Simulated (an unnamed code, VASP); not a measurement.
# Sn in VASP and in the unnamed code

```xyz
2
Lattice="0.0000 3.2708 3.2708 3.2708 0.0000 3.2708 3.2708 3.2708 0.0000" Properties=species:S:1:pos:R:3 pbc="T T T"
Sn    2.6708    2.6708    3.2708
Sn    4.9062    4.9062    4.9062
```

Alike in both runs: task single point; functional PBEsol; k mesh 16 × 16 × 16; occupations gaussian, width 0.15 eV; no spin polarisation.

|  | VASP | unnamed code |
| --- | --- | --- |
| version | VASP 6.6.1 | unnamed code |
| potentials or method | VASP PAW PBE potentials, release 64 (Sn_d) | scalar-relativistic, plane waves, PAW |
| plane-wave cutoff (eV) | 520 | 420 |
| valence electrons in the cell | 28 | 28 |

|  | VASP | unnamed code | unnamed code less VASP |
| --- | --- | --- | --- |
| gap on the k mesh at the Fermi level (eV) | none | none | - |
| pressure (GPa) | 13.4 | 13.2 | -0.11 |
| traceless stress, the component that is largest in VASP (GPa) | -18.11 | -17.94 | +0.162 |
| rms of the force components (eV/Å) | 6.383 | 6.321 | -0.0619 |

VASP's potentials were made for PBE, not for PBEsol. Atom by atom the forces differ by 0.063 eV/Å (rms over components). A gap of «none» marks a metal or a gap that the smearing closes.

Cost of the runs:

|  | VASP | unnamed code |
| --- | --- | --- |
| wall time | not given | 24 s |
| run on | 1 core | 2 threads |
| processor | virtual AMD Turin | Intel Xeon 6975P-C (Granite Rapids) |
| launch command | `mpirun -np 1 vasp_std > vasp.out` | `dft run input.yaml --threads 2 --pin off --max-ram 5120MiB --backend cpu --events-out ev --progress --plain --runs-dir out` |

Each time is that of a single run on a shared host, so it is rough. A run may also have computed things that aren't shown. The unnamed code was a development build. These times show the scale of the cost.
